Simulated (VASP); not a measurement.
Wanted: the native input for a VASP 6.6.1 run.

| Item | Value |
| --- | --- |
| Task | relaxation of the atoms |
| Functional | PBE |
| Dispersion | D3(BJ) |
| Potentials or basis | VASP PAW PBE potentials, release 64 (La, Se, Cl) |
| Cutoff | 450 eV |
| k mesh | 9 × 9 × 1 |
| Occupations | gaussian, width 0.02 eV |
| Spin | no spin polarisation |
| Dipole correction | yes |
| Further INCAR settings | ALGO = Normal; EDIFF = 1e-07; NELMDL = -8; IBRION = 2; EDIFFG = -0.01; NSW = 60 |

The structure of LaSeCl lies in POSCAR:

```
LaSeCl
1.0
    4.2428365918      0.0000000000      0.0000000000
   -2.1214182959      3.6744042726      0.0000000000
    0.0000000000      0.0000000000     32.0000000000
La Se Cl
1 1 1
Direct
    0.0000000000      0.0000000000      0.5024490969
    0.3333333333      0.6666666667      0.5526787054
    0.3333333333      0.6666666667      0.4448721977
```

This cell differs from its parent crystal: biaxial strain +0.020.

These files were run (other wordings do the same):

INCAR

```
ALGO = Normal ; DIPOL = 0.5 0.5 0.500
EDIFF = 1E-7 ; EDIFFG = -0.01
ENCUT = 450 ; GGA = PE
GGA_COMPAT = F ; IBRION = 2
IDIPOL = 3 ; ISIF = 2
ISMEAR = 0 ; IVDW = 12
LASPH = T ; LCHARG = F
LDIPOL = T ; LMAXMIX = 6
LREAL = F ; LWAVE = F
NELM = 200 ; NELMDL = -8
NELMIN = 4 ; NSW = 60
PREC = Accurate ; SIGMA = 0.02
```

KPOINTS

```
k-points
0
Gamma
  9 9 1
```

Potentials or basis: VASP PAW PBE potentials, release 64 (La, Se, Cl).

Launch:

```bash
$ cat potpaw_PBE.64/La/POTCAR potpaw_PBE.64/Se/POTCAR potpaw_PBE.64/Cl/POTCAR > POTCAR
$ mpirun -np 1 vasp_std > vasp.out
```

It gave:

The energy gained by relaxing is 1.9 meV/atom, the ionic steps are 5 and the largest force after relaxing is 0.004 eV/Å. The band gap on the k mesh is 2.34 eV and the dispersion energy per atom is -0.181 eV.

Caveat: the cell differs from its parent crystal (biaxial strain +0.020); spin-orbit coupling is left out, which moves the levels of the heavy elements.

It took 12 min on 1 thread of Intel Xeon 8259CL, with other jobs on the host, peak memory 0.6 GiB.
